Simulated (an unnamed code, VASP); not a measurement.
## Two plane-wave programs on Zr2Ti

INCAR

```
SYSTEM = Zr2Ti
ALGO = Normal
EDIFF = 1E-7
EDIFFG = -0.01
ENCUT = 500
GGA = PE
GGA_COMPAT = .False.
IBRION = 2
ISIF = 3
ISMEAR = 0
LASPH = .True.
LCHARG = .False.
LREAL = .False.
LWAVE = .False.
NELM = 120
NELMIN = 4
NSW = 100
PREC = Accurate
SIGMA = 0.1
```

The input KPOINTS:

```
k-points
0
Gamma
  8 8 8
  0 0 0
```

The input POSCAR:

```
Zr2Ti
1.0
    0.0000000000      4.0452281959      4.0452281959
    4.0452281959      0.0000000000      4.0452281959
    4.0452281959      4.0452281959      0.0000000000
Zr Ti
4 2
Direct
    0.1250000000      0.1250000000      0.1250000000
    0.6250000000      0.1250000000      0.1250000000
    0.1250000000      0.1250000000      0.6250000000
    0.1250000000      0.6250000000      0.1250000000
    0.5000000000      0.5000000000      0.5000000000
    0.7500000000      0.7500000000      0.7500000000
```

Input for the unnamed code:

```yaml
crystal:
  lattice:
    - [0.0, 4.0452281959, 4.0452281959]
    - [4.0452281959, 0.0, 4.0452281959]
    - [4.0452281959, 4.0452281959, 0.0]
  atoms:
    - { symbol: Zr, position: [0.125, 0.125, 0.125] }
    - { symbol: Zr, position: [0.625, 0.125, 0.125] }
    - { symbol: Zr, position: [0.125, 0.125, 0.625] }
    - { symbol: Zr, position: [0.125, 0.625, 0.125] }
    - { symbol: Ti, position: [0.5, 0.5, 0.5] }
    - { symbol: Ti, position: [0.75, 0.75, 0.75] }
basis:
  ecutwfc: 420
kpoints:
  mp_grid: { grid: [8, 8, 8] }
hamiltonian:
  xc: pbe
scf:
  occupations: { method: gaussian, width: 0.1 }
output:
  forces: true
  stress: true
  eigenvalues: true
  write_density: true
  write_potential: true
  elf: true
  volumetric_format: npy
relax:
  adjacent_minimum: "off"
  f_tol: 0.01
  max_steps: 80
  cell: { stress_tol: 0.05 }
```

Alike in both runs: task relaxation of cell and atoms; functional PBE; k mesh 8 × 8 × 8; occupations gaussian, width 0.1 eV; no spin polarisation.

```csv
,VASP,unnamed code
version,VASP 6.6.1,unnamed code
potentials or method,"VASP PAW PBE potentials, release 64 (Zr_sv, Ti_sv)","scalar-relativistic, plane waves, PAW"
plane-wave cutoff (eV),500,420
valence electrons in the cell,72,72
```

|  | VASP | unnamed code | unnamed code less VASP |
| --- | --- | --- | --- |
| gap on the k mesh at the Fermi level, each at its own relaxed structure (eV) | none | none | - |
| relaxed volume (Å³/atom) | 22.11 | 22.09 | -0.022 |
| relaxed length of the cell vector where the two differ most in proportion (Å) | 5.725 | 5.723 | -0.0019 |

A gap of «none» marks a metal or a gap that the smearing closes.

How long it took:

|  | unnamed code | VASP |
| --- | --- | --- |
| wall time | 41 s | not given |
| run on | 1 thread | 1 core |
| processor | Arm Neoverse V1 | virtual AMD Turin |
| launch command | `dft run input.yaml --threads 1 --pin off --max-ram 2560MiB --backend cpu --events-out ev --progress --plain --runs-dir out` | `mpirun -np 1 vasp_std > vasp.out` |

Each run was timed once on a shared host, so it is rough. The unnamed code's time covers its whole relaxation, of 3 steps. The unnamed code was a development build.
